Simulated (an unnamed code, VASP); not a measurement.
## Two plane-wave programs on NaI

INCAR

```
SYSTEM = NaI
  PREC = Accurate
  ENCUT = 520
  EDIFF = 1E-6
  ISMEAR = 0
  SIGMA = 0.05
  LREAL = .FALSE.
  LASPH = .TRUE.
  NELM = 80
  ALGO = Normal
  ISIF = 2
  LWAVE = .FALSE.
  LCHARG = .FALSE.
  GGA = PE
  IVDW = 12
  NBANDS = 22
```

Contents of KPOINTS:

```
regular mesh
0
G
  8 8 8
  0 0 0
```

The input POSCAR:

```
NaI
1.0
   -2.2145135000      2.1923683650      8.3637720000
    2.2145135000     -2.1923683650      8.3637720000
    2.2145135000      2.1923683650     -8.3637720000
Na I
2 2
Direct
    0.2500000000      0.7500000000      0.5000000000
    0.5000000000      0.5000000000      0.0000000000
    0.7500000000      0.2500000000      0.5000000000
    0.0000000000      0.0000000000      0.0000000000
```

Input for the unnamed code:

```yaml
crystal:
  lattice:
    - [-2.2145135, 2.192368365, 8.363772]
    - [2.2145135, -2.192368365, 8.363772]
    - [2.2145135, 2.192368365, -8.363772]
  atoms:
    - { symbol: Na, position: [0.25, 0.75, 0.5] }
    - { symbol: Na, position: [0.5, 0.5, 0.0] }
    - { symbol: I, position: [0.75, 0.25, 0.5] }
    - { symbol: I, position: [0.0, 0.0, 0.0] }
basis:
  ecutwfc: 420
kpoints:
  mp_grid: { grid: [8, 8, 8] }
hamiltonian:
  xc: pbe
  dispersion: d3bj
scf:
  occupations: { method: gaussian, width: 0.05 }
output:
  forces: true
  stress: true
  eigenvalues: true
```

Change from the starting cell: strain -0.0100 x Voigt [0, 1, 0, 0, 0, 0], atoms carried along.

Alike in both runs: task single point; functional PBE; dispersion D3(BJ); k mesh 8 × 8 × 8; occupations gaussian, width 0.05 eV; no spin polarisation.

|  | VASP | unnamed code |
| --- | --- | --- |
| version | VASP 6.6.1 | unnamed code |
| potentials or method | VASP PAW PBE potentials, release 64 (Na_pv, I) | scalar-relativistic, plane waves, PAW |
| plane-wave cutoff (eV) | 520 | 420 |
| valence electrons in the cell | 28 | 52 |

The unnamed code gave:

- gap on the k mesh at the Fermi level (eV): 3.12
- least direct gap on the mesh (eV): 3.17
- pressure (GPa): -0.7
- traceless stress, the component that is largest in VASP (GPa): -0.25

Question: What did VASP give for the same quantities?

Answer: gap on the k mesh at the Fermi level (eV): 3.12; least direct gap on the mesh (eV): 3.17; pressure (GPa): -0.6; traceless stress, the component that is largest in VASP (GPa): -0.26.

VASP's potentials hold 28 valence electrons a cell and the unnamed code's 52, so a difference there can come from the potentials and not from the codes.

Neither program's run includes spin-orbit coupling.

Time and hardware:

|  | unnamed code | VASP |
| --- | --- | --- |
| wall time | 32 s | not given |
| run on | 1 thread | 1 core |
| processor | not recorded | AMD EPYC 7R13 (Zen 3) |
| launch command | `dft run input.yaml --threads 1 --pin off --max-ram 1228MiB --backend cpu --events-out ev --progress --plain --runs-dir out` | `mpirun -np 1 vasp_std > vasp.out` |

Each run was timed once on a shared host, so it is rough. A time includes anything else that the run computed. The unnamed code was a development build.
